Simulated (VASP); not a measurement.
# SiO2 (P3_121) in VASP: notebook

The runs below take SiO2 through single point, with PBE.

All numbers are computed with VASP 6.6.1; they aren't measurements. Logs are shortened: lines on timing, memory, paths and dates and some standing lists are left out, and cuts for length are marked.

## 1. The cell of the first run

The structure is trigonal, space group P3_121 (No. 152). Conventional cell: a = 5.020 Å, b = 5.020 Å, c = 5.509 Å, α = 90.00°, β = 90.00°, γ = 120.00°. Si (site symmetry 2) has 4 O at 1.63 Å within 2.2 Å. O (site symmetry 1) has 2 Si at 1.63 Å within 2.2 Å.

## 2. Single point, PBE

File INCAR:

```
SYSTEM = SiO2
PREC     = Accurate       ! precision mode
ENCUT    = 520            ! plane-wave cutoff, eV
EDIFF    = 1E-6           ! SCF threshold, eV
ISMEAR   = 0              ! smearing method
SIGMA    = 0.02           ! smearing width, eV
LREAL    = .False.        ! projectors in reciprocal space
LASPH    = .True.         ! aspherical terms in the spheres
NELM     = 60             ! most SCF steps
ALGO     = Normal         ! electronic algorithm
ISIF     = 2              ! what is computed and relaxed
LWAVE    = .False.        ! write WAVECAR
LCHARG   = .False.        ! write CHGCAR
GGA      = PE             ! functional
NBANDS   = 34             ! bands
```

File KPOINTS:

```
Automatic mesh
0
Gamma
  6 6 4
  0 0 0
```

File POSCAR:

```
SiO2
1.0
    5.0200429255      0.0000000000      0.0000000000
   -2.5100214628      4.3474847015      0.0000000000
    0.0000000000      0.0000000000      5.5094746217
Si O
3 6
Direct
    0.5234748573      0.5234748573      0.0000000000
    0.0000000000      0.4765251427      0.6666666667
    0.4765251427      0.0000000000      0.3333333333
    0.2557642082      0.4144596219      0.7945742551
    0.5855403781      0.8413045863      0.1279075884
    0.1586954137      0.7442357918      0.4612409217
    0.4144596219      0.2557642082      0.2054257449
    0.7442357918      0.1586954137      0.5387590783
    0.8413045863      0.5855403781      0.8720924116
```

Potentials or basis: VASP PAW PBE potentials, release 64 (Si, O).

On the command line:

```console
$ cat potpaw_PBE.64/Si/POTCAR potpaw_PBE.64/O/POTCAR > POTCAR
$ mpirun -np 1 vasp_std > vasp.out
```

OUTCAR:

```text
SYSTEM = SiO2
   PREC = Accurate
   ENCUT = 520
   EDIFF = 1E-6
   ISMEAR = 0
   LREAL = .False.
   LASPH = .True.
   NELM = 60
   ISIF = 2
   GGA = PE

 ion  position               nearest neighbor table
   1  0.523  0.523  0.000-   5 1.63   9 1.63   7 1.63   4 1.63   3 3.12   3 3.12   2 3.12   2 3.12

   2  0.000  0.477  0.667-   8 1.63   4 1.63   9 1.63   6 1.63   1 3.12   1 3.12   3 3.12   3 3.12

   3  0.477  0.000  0.333-   6 1.63   7 1.63   5 1.63   8 1.63   1 3.12   1 3.12   2 3.12   2 3.12

   4  0.256  0.414  0.795-   2 1.63   1 1.63
   5  0.586  0.841  0.128-   1 1.63   3 1.63
   6  0.159  0.744  0.461-   3 1.63   2 1.63
   7  0.414  0.256  0.205-   3 1.63   1 1.63
   8  0.744  0.159  0.539-   2 1.63   3 1.63
   9  0.841  0.586  0.872-   1 1.63   2 1.63

  LATTYP: Found a hexagonal cell.
 ALAT       =     5.0200429255
 C/A-ratio  =     1.0974955202

  Lattice vectors:

 A1 = (   5.0200429255,   0.0000000000,   0.0000000000)
 A2 = (  -2.5100214628,   4.3474847015,   0.0000000000)
 A3 = (   0.0000000000,   0.0000000000,   5.5094746217)

Analysis of symmetry for initial positions (statically):
=====================================================================
 Subroutine PRICEL returns:
 Original cell was already a primitive cell.

 Routine SETGRP: Setting up the symmetry group for a
 hexagonal supercell.

 Subroutine GETGRP returns: Found  6 space group operations
 (whereof  2 operations were pure point group operations)
 out of a pool of 24 trial point group operations.

The static configuration has the point symmetry C_2 .
 The point group associated with its full space group is D_3 .

Analysis of symmetry for dynamics (positions and initial velocities):
=====================================================================
 Subroutine PRICEL returns:
 Original cell was already a primitive cell.

 Routine SETGRP: Setting up the symmetry group for a
 hexagonal supercell.

 Subroutine GETGRP returns: Found  6 space group operations
 (whereof  2 operations were pure point group operations)
 out of a pool of 24 trial point group operations.

The dynamic configuration has the point symmetry C_2 .
 The point group associated with its full space group is D_3 .

 Subroutine INISYM returns: Found  6 space group operations
 (whereof  2 operations are pure point group operations),
 and found     1 'primitive' translations

----------------------------------------------------------------------------------------

                                     Primitive cell

  volume of cell :     120.2419

  direct lattice vectors                    reciprocal lattice vectors
     5.020042926  0.000000000  0.000000000     0.199201484  0.115009030  0.000000000
    -2.510021463  4.347484701  0.000000000     0.000000000  0.230018061  0.000000000
     0.000000000  0.000000000  5.509474622     0.000000000  0.000000000  0.181505510

  length of vectors
     5.020042926  5.020042925  5.509474622     0.230018061  0.230018061  0.181505510

  position of ions in fractional coordinates (direct lattice)
     0.523474857  0.523474857  0.000000000
     1.000000000  0.476525143  0.666666667
     0.476525143  0.000000000  0.333333333
     0.255764208  0.414459622  0.794574255
     0.585540378  0.841304586  0.127907588
     0.158695414  0.744235792  0.461240922
     0.414459622  0.255764208  0.205425745
     0.744235792  0.158695414  0.538759078
     0.841304586  0.585540378  0.872092412

  ion indices of the primitive-cell ions
   primitive index   ion index
                 1           1
                 2           2
                 3           3
                 4           4
                 5           5
                 6           6
                 7           7
                 8           8
                 9           9

----------------------------------------------------------------------------------------

 KPOINTS: Automatic mesh

Automatic generation of k-mesh.
 Grid dimensions read from file:
 generate k-points for:    6    6    4

 Generating k-lattice:

  Cartesian coordinates                     Fractional coordinates (reciprocal lattice)
     0.033200247  0.019168172  0.000000000     0.166666667 -0.000000000  0.000000000
     0.000000000  0.038336343  0.000000000     0.000000000  0.166666667  0.000000000
     0.000000000  0.000000000  0.045376377     0.000000000  0.000000000  0.250000000

  Length of vectors
     0.038336343  0.038336343  0.045376377

  Shift w.r.t. Gamma in fractional coordinates (k-lattice)
     0.000000000  0.000000000  0.000000000

 Subroutine IBZKPT returns following result:
 ===========================================

 Found     24 irreducible k-points:

 Following reciprocal coordinates:
            Coordinates               Weight
  0.000000  0.000000  0.000000      1.000000
  0.166667 -0.000000  0.000000      6.000000
  0.333333  0.000000  0.000000      6.000000
  0.500000  0.000000  0.000000      3.000000
  0.166667  0.166667  0.000000      6.000000
  0.333333  0.166667  0.000000     12.000000
[... 16 lines left out ...]
  0.333333  0.166667  0.500000     12.000000
  0.333333  0.333333  0.500000      2.000000
   k-points           NKPTS =     24   k-points in BZ     NKDIM =     24   number of bands    NBANDS=     34
   number of dos      NEDOS =    301   number of ions     NIONS =      9
   total plane-waves  NPLWV =  67200
   dimension x,y,z NGX =    40 NGY =   40 NGZ =   42
   dimension x,y,z NGXF=    80 NGYF=   80 NGZF=   84
   ions per type =               3   6
   NGX,Y,Z   is equivalent  to a cutoff of  13.25, 13.25, 12.67 a.u.
   NGXF,Y,Z  is equivalent  to a cutoff of  26.49, 26.49, 25.35 a.u.
 SYSTEM =  SiO2
   PREC   = accura    normal or accurate (medium, high low for compatibility)
   ISTART =      0    job   : 0-new  1-cont  2-samecut
   ICHARG =      2    charge: 1-file 2-atom 10-const
   ISPIN  =      1    spin polarized calculation?
   LNONCOLLINEAR =      F non collinear calculations
   LSORBIT =      F    spin-orbit coupling
   LASPH  =      T    aspherical Exc in radial PAW
   ENCUT  =  520.0 eV  38.22 Ry    6.18 a.u.   9.33  9.33 10.24*2*pi/ulx,y,z
   NELM   =     60;   NELMIN=  2; NELMDL= -5     # of ELM steps
   EDIFF  = 0.1E-05   stopping-criterion for ELM
   LREAL  =      F    real-space projection
   EDIFFG = 0.1E-04   stopping-criterion for IOM
   NSW    =      0    number of steps for IOM
   IBRION =     -1    ionic relax: 0-MD 1-quasi-New 2-CG
   NFREE  =      0    steps in history (QN), initial steepest desc. (CG)
   ISIF   =      2    stress and relaxation
   ISYM   =      2    0-nonsym 1-usesym 2-fastsym
   POTIM  = 0.5000    time-step for ionic-motion
   TEBEG  =    0.0;   TEEND  =   0.0 temperature during run
   PSTRESS=    0.0 pullay stress
   NELECT =      48.0000    total number of electrons
   NUPDOWN=      -1.0000    fix difference up-down
   EMIN   =  10.00;   EMAX   =-10.00  energy-range for DOS
   EFERMI =   0.00;   METHOD = LEGACY
   ISMEAR =     0;   SIGMA  =   0.02  broadening in eV -4-tet -1-fermi 0-gaus
   EFERMI_NEDOS =   21; number of points for ismear=-14 and -15
   IALGO  =     38    algorithm
   IMIX   =      4    mixing-type and parameters
     AMIX     =   0.40;   BMIX     =  1.00
     AMIX_MAG =   1.60;   BMIX_MAG =  1.00
  volume/ion in A,a.u.               =      13.36        90.16
  Fermi-wavevector in a.u.,A,eV,Ry     =   1.205415  2.277905 19.769618  1.453026
  Thomas-Fermi vector in A             =   2.341112
   LORBIT       =      0    0 simple, 1 ext, 2 COOP (PROOUT), +10 PAW based schemes
   GGA     = PE    functional components
   LHFCALC =     F    Hartree Fock is set to
   AEXX    =    0.0000 exact exchange contribution
   IVDW    =     0    specifies the selected vdW correction
   LEPSILON=     F    determine dielectric tensor
   LRPA    =     F    only Hartree local field effects (RPA)
 non-spin polarized calculation
 Gauss-broadening in eV      SIGMA  =   0.02
  energy-cutoff  :      520.00
  volume of cell :      120.24
 maximum number of plane-waves:      3284
 NGX is ok and might be reduce to    40
   NGX = 19   NGY = 19   NGZ = 21

 number of electron      47.9999994 magnetization

 Free energy of the ion-electron system (eV)
  ---------------------------------------------------
  ext. energy  EPLUGINS =         0.00000000
  ---------------------------------------------------
  free energy    TOTEN  =       -71.14533806 eV

  energy without entropy =      -71.14533806  energy(sigma->0) =      -71.14533806

 E-fermi :   0.7495     XC(G=0):  -8.8993

 val. band max:        0.6346419969   @ k =   0.3333   0.3333   0.0000
 cond. band min:       6.3172338696   @ k =   0.0000   0.0000   0.0000
 fundamental gap:      5.6825918726
 Fermi energy:         0.7494811300

 k-point     1 :       0.0000    0.0000    0.0000
  band No.  band energies     occupation
      1     -18.6098      2.00000
      2     -17.1698      2.00000
      3     -17.1698      2.00000
      4     -16.5719      2.00000
      5     -16.5354      2.00000
      6     -16.5354      2.00000
[... 26 lines left out ...]
     33      13.2418      0.00000
     34      13.2705      0.00000

 k-point     2 :       0.1667   -0.0000    0.0000
  band No.  band energies     occupation
      1     -18.5343      2.00000
      2     -17.2623      2.00000
      3     -17.1613      2.00000
      4     -16.5839      2.00000
      5     -16.5481      2.00000
      6     -16.5408      2.00000
[... 26 lines left out ...]
     33      12.9054      0.00000
     34      13.1078      0.00000

 k-point     3 :       0.3333    0.0000    0.0000
  band No.  band energies     occupation
      1     -18.3318      2.00000
      2     -17.5087      2.00000
      3     -17.1433      2.00000
      4     -16.5985      2.00000
      5     -16.5681      2.00000
      6     -16.5555      2.00000
[... 26 lines left out ...]
     33      12.7153      0.00000
     34      12.8301      0.00000

 k-point     4 :       0.5000    0.0000    0.0000
  band No.  band energies     occupation
      1     -18.1569      2.00000
      2     -17.7087      2.00000
      3     -17.1337      2.00000
      4     -16.6023      2.00000
      5     -16.5762      2.00000
      6     -16.5647      2.00000
[... 26 lines left out ...]
     33      12.2636      0.00000
     34      12.8999      0.00000

 k-point     5 :       0.1667    0.1667    0.0000
  band No.  band energies     occupation
      1     -18.3929      2.00000
      2     -17.4306      2.00000
      3     -17.1545      2.00000
      4     -16.5951      2.00000
      5     -16.5667      2.00000
      6     -16.5474      2.00000
[... 621 lines left out ...]
 k-point    22 :       0.1667    0.1667    0.5000
  band No.  band energies     occupation
      1     -18.1298      2.00000
      2     -17.9474      2.00000
      3     -16.9009      2.00000
      4     -16.5938      2.00000
      5     -16.5576      2.00000
      6     -16.5540      2.00000
[... 26 lines left out ...]
     33      12.3220      0.00000
     34      12.5756      0.00000

 k-point    23 :       0.3333    0.1667    0.5000
  band No.  band energies     occupation
      1     -18.0997      2.00000
      2     -17.7033      2.00000
      3     -17.2089      2.00000
      4     -16.6153      2.00000
      5     -16.5691      2.00000
      6     -16.5664      2.00000
[... 26 lines left out ...]
     33      11.7179      0.00000
     34      12.2725      0.00000

 k-point    24 :       0.3333    0.3333    0.5000
  band No.  band energies     occupation
      1     -18.0850      2.00000
      2     -17.4646      2.00000
      3     -17.4646      2.00000
      4     -16.6219      2.00000
      5     -16.5763      2.00000
      6     -16.5763      2.00000
[... 26 lines left out ...]
     33      12.0695      0.00000
     34      12.0797      0.00000

------------------------ aborting loop because EDIFF is reached ----------------------------------------

  FORCE on cell =-STRESS in cart. coord.  units (eV):
  Direction    XX          YY          ZZ          XY          YZ          ZX
  --------------------------------------------------------------------------------------
  -------------------------------------------------------------------------------------
  Total        0.0974773      0.0974773      0.1132166     -0.0000000     -0.0000000     -0.0000000
  in kB        1.2988484      1.2988484      1.5085680     -0.0000000     -0.0000000     -0.0000000
  external PRESSURE =       1.3687549 kB  Pullay stress =       0.0000000 kB

 VOLUME and BASIS-vectors are now :
 -----------------------------------------------------------------------------
  energy-cutoff  :      520.00
  volume of cell :      120.24
      direct lattice vectors                 reciprocal lattice vectors
     5.020042926  0.000000000  0.000000000     0.199201484  0.115009030  0.000000000
    -2.510021463  4.347484701  0.000000000     0.000000000  0.230018061  0.000000000
     0.000000000  0.000000000  5.509474622     0.000000000  0.000000000  0.181505510

 POSITION                                       TOTAL-FORCE (eV/Angst)
 -----------------------------------------------------------------------------------
      1.31393      2.27580      0.00000         0.005720      0.009907      0.000000
     -1.19609      2.07169      3.67298         0.005720     -0.009907      0.000000
      2.39218      0.00000      1.83649        -0.011440      0.000000     -0.000000
      0.24364      1.80186      4.37769         0.000171      0.008463      0.002894
      0.82775      3.65756      0.70470        -0.007415     -0.004084      0.002894
     -1.07139      3.23555      2.54120         0.007244     -0.004380      0.002894
      1.43863      1.11193      1.13179         0.007244      0.004380     -0.002894
      3.33777      0.68993      2.96828        -0.007415      0.004084     -0.002894
      2.75367      2.54563      4.80477         0.000171     -0.008463     -0.002894
 -----------------------------------------------------------------------------------
    total drift:                                0.000000     -0.000000      0.000000

  FREE ENERGIE OF THE ION-ELECTRON SYSTEM (eV)
  ---------------------------------------------------
  free  energy   TOTEN  =       -71.1453380603 eV

  energy  without entropy=      -71.1453380603  energy(sigma->0) =      -71.14533806
```

It took 2 min on 1 thread of AMD EPYC 7R43 (Zen 3), shared host; peak memory 0.22 GiB.

What came out:

| Quantity | Value |
| --- | --- |
| Free energy | -71.1453 eV |
| Pressure | 0.1 GPa |
| Largest force | 0.011 eV/Å |
| Band gap on the k mesh | 5.68 eV, indirect (least direct gap 6.02 eV) |

Forces on the atoms (eV/Å):
```
Si   0.006  0.010  0.000
Si   0.006 -0.010  0.000
Si  -0.011  0.000  0.000
O    0.000  0.008  0.003
O   -0.007 -0.004  0.003
O    0.007 -0.004  0.003
O    0.007  0.004 -0.003
O   -0.007  0.004 -0.003
O    0.000 -0.008 -0.003
```

A k mesh can miss the band edges. A hybrid or GW would open this gap; PBE tends to underestimate it.

## 3. Single point, PBE

File INCAR:

```
  PREC = Accurate
  ENCUT = 520
  EDIFF = 1E-6
  ISMEAR = 0
  SIGMA = 0.01
  LREAL = Auto
  LASPH = T
  NELM = 100
  ALGO = Normal
  ISIF = 2
  LWAVE = F
  LCHARG = F
  GGA = PE
  NBANDS = 120
```

File KPOINTS:

```
Automatic mesh
0
Gamma
  2 2 2
  0.5 0.5 0.5
```

File POSCAR:

```
SiO2
1.0
    2.5100214671      4.3474847092     -5.5094745679
    2.5100214671      4.3474847092      5.5094745679
    7.5300644014     -4.3474847091      0.0000000000
Si O
12 24
Direct
    0.7617374280      0.7617374280      1.0000000000
    0.0117374280      0.0117374280      0.5000000000
    0.2617374280      0.2617374280      1.0000000000
    0.5117374280      0.5117374280      0.5000000000
    0.0357979527      0.7024646194      0.2617374280
    0.2857979527      0.9524646194      0.7617374280
    0.5357979527      0.2024646194      0.2617374280
    0.7857979527      0.4524646194      0.7617374280
    0.9524646194      0.2857979527      0.2382625720
    0.2024646194      0.5357979527      0.7382625720
    0.4524646194      0.7857979527      0.2382625720
    0.7024646194      0.0357979527      0.7382625720
    0.7702688329      0.5648430837      0.9206522937
    0.0202688329      0.8148430837      0.4206522937
    0.2702688329      0.0648430837      0.9206522937
    0.5202688329      0.3148430837      0.4206522937
    0.2927574491      0.4206650332      0.8721178948
    0.5427574491      0.6706650332      0.3721178948
    0.7927574491      0.9206650332      0.8721178948
    0.0427574491      0.1706650332      0.3721178948
    0.9951123418      0.4563532593      0.7072298115
    0.2451123418      0.7063532593      0.2072298115
    0.4951123418      0.9563532593      0.7072298115
    0.7451123418      0.2063532593      0.2072298115
    0.0648430837      0.2702688329      0.0793477063
    0.3148430837      0.5202688329      0.5793477063
    0.5648430837      0.7702688329      0.0793477063
    0.8148430837      0.0202688329      0.5793477063
    0.9563532593      0.4951123418      0.2927701885
    0.2063532593      0.7451123418      0.7927701885
    0.4563532593      0.9951123418      0.2927701885
    0.7063532593      0.2451123418      0.7927701885
    0.9206650332      0.7927574491      0.1278821052
    0.1706650332      0.0427574491      0.6278821052
    0.4206650332      0.2927574491      0.1278821052
    0.6706650332      0.5427574491      0.6278821052
```

Potentials or basis: VASP PAW PBE potentials, release 64 (Si, O).

On the command line:

```console
$ cat potpaw_PBE.64/Si/POTCAR potpaw_PBE.64/O/POTCAR > POTCAR
$ mpirun -np 1 vasp_std > vasp.out
```

Run time: 9.6 min. Hardware: 1 thread of AMD EPYC 7R43 (Zen 3), shared host; peak memory 0.47 GiB.

The run converged. Its results:

| Quantity | Value |
| --- | --- |
| Free energy | -284.5990 eV |
| Pressure | 0.1 GPa |
| Largest force | 0.012 eV/Å |
| Band gap on the k mesh | 6.47 eV |

Forces in eV/Å, atoms in the order of the input:
```
Si   0.006  0.010  0.000
Si   0.006  0.010  0.000
Si   0.006  0.010  0.000
Si   0.006  0.010  0.000
Si   0.005 -0.008  0.002
Si   0.005 -0.008  0.002
Si   0.005 -0.008  0.002
Si   0.005 -0.008  0.002
Si  -0.010  0.000 -0.002
Si  -0.010  0.000 -0.002
Si  -0.010  0.000 -0.002
Si  -0.010  0.000 -0.002
O   -0.001  0.008  0.002
O   -0.001  0.008  0.002
O   -0.001  0.008  0.002
O   -0.001  0.008  0.002
O   -0.006 -0.005  0.002
O   -0.006 -0.005  0.002
O   -0.006 -0.005  0.002
O   -0.006 -0.005  0.002
O    0.007 -0.005  0.001
O    0.007 -0.005  0.001
O    0.007 -0.005  0.001
O    0.007 -0.005  0.001
O    0.008  0.003 -0.002
O    0.008  0.003 -0.002
O    0.008  0.003 -0.002
O    0.008  0.003 -0.002
O   -0.008  0.004 -0.001
O   -0.008  0.004 -0.001
O   -0.008  0.004 -0.001
O   -0.008  0.004 -0.001
O   -0.001 -0.007 -0.002
O   -0.001 -0.007 -0.002
O   -0.001 -0.007 -0.002
O   -0.001 -0.007 -0.002
```

Levels at points of the mesh, in eV from the valence-band top:
| k point | band 92 | band 93 | band 94 | band 95 | band 96 | band 97 | band 98 | band 99 | band 100 | band 101 |
| --- | --- | --- | --- | --- | --- | --- | --- | --- | --- | --- |
| (0.25, 0.25, 0.25) | -0.26 | -0.22 | -0.12 | -0.12 | 0.00 | 6.55 | 7.76 | 7.95 | 8.13 | 8.32 |

A k mesh can miss the band edges. PBE gaps usually lie below the measured ones, often by a third to a half.
